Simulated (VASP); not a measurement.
Write the native input for VASP 6.6.1 that does the following.

| Property | Result |
| --- | --- |
| Task | single point |
| Functional | r2SCAN |
| Potentials or basis | VASP PAW PBE potentials, release 64 (Ag) |
| Cutoff | 520 eV |
| k mesh | 34 × 34 × 34 |
| Occupations | gaussian, width 0.1 eV |
| Spin | no spin polarisation |
| Dipole correction | no |
| Further INCAR settings | ALGO = Normal; EDIFF = 1e-07; NBANDS = 12 |

Crystal: Ag.

```
CELL_PARAMETERS angstrom
0.00000 2.05216 2.05216
2.05216 0.00000 2.05216
2.05216 2.05216 0.00000
ATOMIC_POSITIONS crystal
Ag 0.00000 0.00000 0.00000
```

The input as run:

POSCAR

```
Ag
1.0
    0.0000000000      2.0521598404      2.0521598404
    2.0521598404      0.0000000000      2.0521598404
    2.0521598404      2.0521598404      0.0000000000
Ag
1
Direct
    0.0000000000      0.0000000000      0.0000000000
```

INCAR.step1

```
SYSTEM = Ag
  PREC = Accurate
  ENCUT = 520
  ISMEAR = 0
  SIGMA = 0.1
  LREAL = .FALSE.
  LASPH = .TRUE.
  NELM = 100
  NBANDS = 12
  GGA = PE
  ALGO = Normal
  EDIFF = 1E-4
  LWAVE = .TRUE.
  LCHARG = .FALSE.
```

INCAR.step2

```
SYSTEM = Ag
  PREC = Accurate
  ENCUT = 520
  EDIFF = 1E-7
  ISMEAR = 0
  SIGMA = 0.1
  LREAL = .FALSE.
  LASPH = .TRUE.
  NELM = 100
  ALGO = Normal
  ISIF = 2
  LWAVE = .FALSE.
  LCHARG = .FALSE.
  METAGGA = R2SCAN
  LMIXTAU = .TRUE.
  NBANDS = 12
  ISTART = 1
```

KPOINTS

```
Automatic mesh
0
G
  34 34 34
  0 0 0
```

Potentials or basis: VASP PAW PBE potentials, release 64 (Ag).

The run is started by

```sh
$ cat potpaw_PBE.64/Ag/POTCAR > POTCAR
$ cp INCAR.step1 INCAR
$ mpirun -np 1 vasp_std > vasp.out
$ cp INCAR.step2 INCAR
$ mpirun -np 1 vasp_std > vasp.out
```

Results of the run:

| Property | Result |
| --- | --- |
| Pressure | 0.1 GPa |
| Band gap on the k mesh | zero (an odd number of electrons rules out a gap without spin polarisation) |

Caveat: the PAW data sets were made with another functional, which shifts forces and pressure a little.

Run time: 17 min on 1 thread of Intel(R) Xeon(R) Processor (Emerald Rapids), on a shared host, peak memory 0.33 GiB.
